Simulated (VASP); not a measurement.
# Yb (Im-3m) in VASP: notebook, part 2 of 3

VASP 6.6.1.

## 3. Electric field gradients, PBE

This run uses another cell than the first one, of 34.58 Å³/atom.

INCAR reads:

```
SYSTEM = Yb
PREC = Accurate
ENCUT = 520
EDIFF = 1E-8
ISMEAR = -1
SIGMA = 0.05
LREAL = .False.
LASPH = .True.
NELM = 60
ALGO = Normal
ISIF = 2
LWAVE = .False.
LCHARG = .False.
GGA = PE
LEFG = .True.
NBANDS = 18
```

KPOINTS reads:

```
regular mesh
0
Gamma
  15 15 15
  0 0 0
```

POSCAR reads:

```
Yb
1.0
   -2.0523223936      2.0523223936      2.0523223936
    2.0523223936     -2.0523223936      2.0523223936
    2.0523223936      2.0523223936     -2.0523223936
Yb
1
Direct
    0.0000000000      0.0000000000      0.0000000000
```

Potentials or basis: VASP PAW PBE potentials, release 64 (Yb).

Run with:

```
> cat potpaw_PBE.64/Yb/POTCAR > POTCAR
> mpirun -np 1 vasp_std > vasp.out
```

OUTCAR:

```text
SYSTEM = Yb
   PREC = Accurate
   ENCUT = 520
   EDIFF = 1E-8
   ISMEAR = -1
   LREAL = .False.
   LASPH = .True.
   NELM = 60
   ISIF = 2
   GGA = PE

 ion  position               nearest neighbor table
   1  0.000  0.000  0.000-

  LATTYP: Found a body centered cubic cell.
 ALAT       =     4.1046447872

  Lattice vectors:

 A1 = (  -2.0523223936,   2.0523223936,   2.0523223936)
 A2 = (   2.0523223936,  -2.0523223936,   2.0523223936)
 A3 = (   2.0523223936,   2.0523223936,  -2.0523223936)

Analysis of symmetry for initial positions (statically):
=====================================================================
 Subroutine PRICEL returns:
 Original cell was already a primitive cell.

 Routine SETGRP: Setting up the symmetry group for a
 body centered cubic supercell.

 Subroutine GETGRP returns: Found 48 space group operations
 (whereof 48 operations were pure point group operations)
 out of a pool of 48 trial point group operations.

The static configuration has the point symmetry O_h .

Analysis of symmetry for dynamics (positions and initial velocities):
=====================================================================
 Subroutine PRICEL returns:
 Original cell was already a primitive cell.

 Routine SETGRP: Setting up the symmetry group for a
 body centered cubic supercell.

 Subroutine GETGRP returns: Found 48 space group operations
 (whereof 48 operations were pure point group operations)
 out of a pool of 48 trial point group operations.

The dynamic configuration has the point symmetry O_h .

 Subroutine INISYM returns: Found 48 space group operations
 (whereof 48 operations are pure point group operations),
 and found     1 'primitive' translations

----------------------------------------------------------------------------------------

                                     Primitive cell

  volume of cell :      34.5778

  direct lattice vectors                    reciprocal lattice vectors
    -2.052322394  2.052322394  2.052322394     0.000000000  0.243626441  0.243626441
     2.052322394 -2.052322394  2.052322394     0.243626441  0.000000000  0.243626441
     2.052322394  2.052322394 -2.052322394     0.243626441  0.243626441  0.000000000

  length of vectors
     3.554726659  3.554726659  3.554726659     0.344539817  0.344539817  0.344539817

  position of ions in fractional coordinates (direct lattice)
     0.000000000  0.000000000  0.000000000

  ion indices of the primitive-cell ions
   primitive index   ion index
                 1           1

----------------------------------------------------------------------------------------

 KPOINTS: regular mesh

Automatic generation of k-mesh.
 Grid dimensions read from file:
 generate k-points for:   15   15   15

 Generating k-lattice:

  Cartesian coordinates                     Fractional coordinates (reciprocal lattice)
[... 59 lines left out ...]
   NELM   =     60;   NELMIN=  2; NELMDL= -5     # of ELM steps
   EDIFF  = 0.1E-07   stopping-criterion for ELM
   LREAL  =      F    real-space projection
   EDIFFG = 0.1E-06   stopping-criterion for IOM
   NSW    =      0    number of steps for IOM
   IBRION =     -1    ionic relax: 0-MD 1-quasi-New 2-CG
   NFREE  =      0    steps in history (QN), initial steepest desc. (CG)
   ISIF   =      2    stress and relaxation
   ISYM   =      2    0-nonsym 1-usesym 2-fastsym
   POTIM  = 0.5000    time-step for ionic-motion
   TEBEG  =    0.0;   TEEND  =   0.0 temperature during run
   PSTRESS=    0.0 pullay stress
   NELECT =      24.0000    total number of electrons
   NUPDOWN=      -1.0000    fix difference up-down
   EMIN   =  10.00;   EMAX   =-10.00  energy-range for DOS
   EFERMI =   0.00;   METHOD = LEGACY
   ISMEAR =    -1;   SIGMA  =   0.05  broadening in eV -4-tet -1-fermi 0-gaus
   EFERMI_NEDOS =   21; number of points for ismear=-14 and -15
   IALGO  =     38    algorithm
   IMIX   =      4    mixing-type and parameters
     AMIX     =   0.40;   BMIX     =  1.00
     AMIX_MAG =   1.60;   BMIX_MAG =  1.00
  volume/ion in A,a.u.               =      34.58       233.34
  Fermi-wavevector in a.u.,A,eV,Ry     =   1.449483  2.739125 28.585837  2.101000
  Thomas-Fermi vector in A             =   2.567204
   LORBIT       =      0    0 simple, 1 ext, 2 COOP (PROOUT), +10 PAW based schemes
   GGA     = PE    functional components
   LHFCALC =     F    Hartree Fock is set to
   AEXX    =    0.0000 exact exchange contribution
   IVDW    =     0    specifies the selected vdW correction
   LEPSILON=     F    determine dielectric tensor
   LRPA    =     F    only Hartree local field effects (RPA)
 non-spin polarized calculation
  energy-cutoff  :      520.00
  volume of cell :       34.58
 maximum number of plane-waves:       959
   NGX = 13   NGY = 13   NGZ = 13

 number of electron      23.9999998 magnetization

 Free energy of the ion-electron system (eV)
  ---------------------------------------------------
  ext. energy  EPLUGINS =         0.00000000
  ---------------------------------------------------
  free energy    TOTEN  =        -3.58341437 eV

  energy without entropy =       -3.57045390  energy(sigma->0) =       -3.57693414

 E-fermi :   1.6724     XC(G=0):  -9.6122

 val. band max:        1.6669829830   @ k =  -0.3333  -0.4000   0.0667
 cond. band min:       1.6761132373   @ k =  -0.4000  -0.4667   0.2667
 fundamental gap:      0.0091302544
 Fermi energy:         1.6724202248

 k-point     1 :       0.0000    0.0000    0.0000
  band No.  band energies     occupation
      1     -50.0108      2.00000
      2     -22.1666      2.00000
      3     -22.1666      2.00000
      4     -22.1666      2.00000
      5      -3.5348      2.00000
      6       1.2359      1.99968
[... 481 lines left out ...]
      5       0.6819      2.00000
      6       1.2481      1.99959
[... 10 lines left out ...]
     17       8.4993      0.00000
     18       9.8161      0.00000

 [... further k-points ...]

------------------------ aborting loop because EDIFF is reached ----------------------------------------

  FORCE on cell =-STRESS in cart. coord.  units (eV):
  Direction    XX          YY          ZZ          XY          YZ          ZX
  --------------------------------------------------------------------------------------
  -------------------------------------------------------------------------------------
  Total       -0.0628209     -0.0628209     -0.0628209      0.0000000      0.0000000     -0.0000000
  in kB       -2.9108374     -2.9108374     -2.9108374      0.0000000      0.0000000     -0.0000000
  external PRESSURE =      -2.9108374 kB  Pullay stress =       0.0000000 kB

 VOLUME and BASIS-vectors are now :
 -----------------------------------------------------------------------------
  energy-cutoff  :      520.00
  volume of cell :       34.58
      direct lattice vectors                 reciprocal lattice vectors
    -2.052322394  2.052322394  2.052322394     0.000000000  0.243626441  0.243626441
     2.052322394 -2.052322394  2.052322394     0.243626441  0.000000000  0.243626441
     2.052322394  2.052322394 -2.052322394     0.243626441  0.243626441  0.000000000

 POSITION                                       TOTAL-FORCE (eV/Angst)
 -----------------------------------------------------------------------------------
      0.00000      0.00000      0.00000        -0.000000      0.000000      0.000000
 -----------------------------------------------------------------------------------
    total drift:                               -0.000000     -0.000000     -0.000000

  FREE ENERGIE OF THE ION-ELECTRON SYSTEM (eV)
  ---------------------------------------------------
  free  energy   TOTEN  =        -3.5834143668 eV

  energy  without entropy=       -3.5704539033  energy(sigma->0) =       -3.57693414

 Electric field gradients (V/A^2)
---------------------------------------------------------------------
 ion       V_xx      V_yy      V_zz      V_xy      V_xz      V_yz
---------------------------------------------------------------------
   1       0.000    -0.000    -0.000     0.002     0.002     0.002
---------------------------------------------------------------------

 Electric field gradients after diagonalization (V/A^2)
 (convention: |V_zz| > |V_xx| > |V_yy|)
----------------------------------------------------------------------
 ion       V_xx      V_yy      V_zz     asymmetry (V_yy - V_xx)/ V_zz
----------------------------------------------------------------------
   1      -0.002    -0.002     0.005       0.000
----------------------------------------------------------------------

           NMR quadrupolar parameters

 Cq : quadrupolar parameter    Cq=e*Q*V_zz/h
 eta: asymmetry parameters     (V_yy - V_xx)/ V_zz
 Q  : nuclear electric quadrupole moment in mb (millibarn)
----------------------------------------------------------------------
 ion       Cq(MHz)       eta       Q (mb)
----------------------------------------------------------------------
   1       0.000       0.000       1.000
----------------------------------------------------------------------
```

stdout:

```text
POSCAR found type information on POSCAR Yb
 POSCAR found :  1 types and       1 ions
 scaLAPACK will be used
 LDA part: xc-table for (Slater+PW92), standard interpolation
 POSCAR, INCAR and KPOINTS ok, starting setup
 FFT: planning ... GRIDC
 FFT: planning ... GRID_SOFT
 FFT: planning ... GRID
 WAVECAR not read
 entering main loop
ion   1
```

It took 3.7 min on 1 thread of Intel Xeon Platinum 8488C (Sapphire Rapids), shared host; peak memory 0.23 GiB.

Results:

| Item | Value |
| --- | --- |
| Free energy | -3.5834 eV |
| Pressure | -0.3 GPa |
| Band gap on the k mesh | zero (bands 12 and 13 overlap by 0.66 eV) |
| Largest electric field gradient by atom | under 0.05 V/Å² on every atom |

Caveat: spin-orbit coupling is left out, which moves the levels of the heavy elements.

(Continued in part 3 of 3.)

The gap in the log of VASP goes by the Fermi energy; the results here count the filled bands.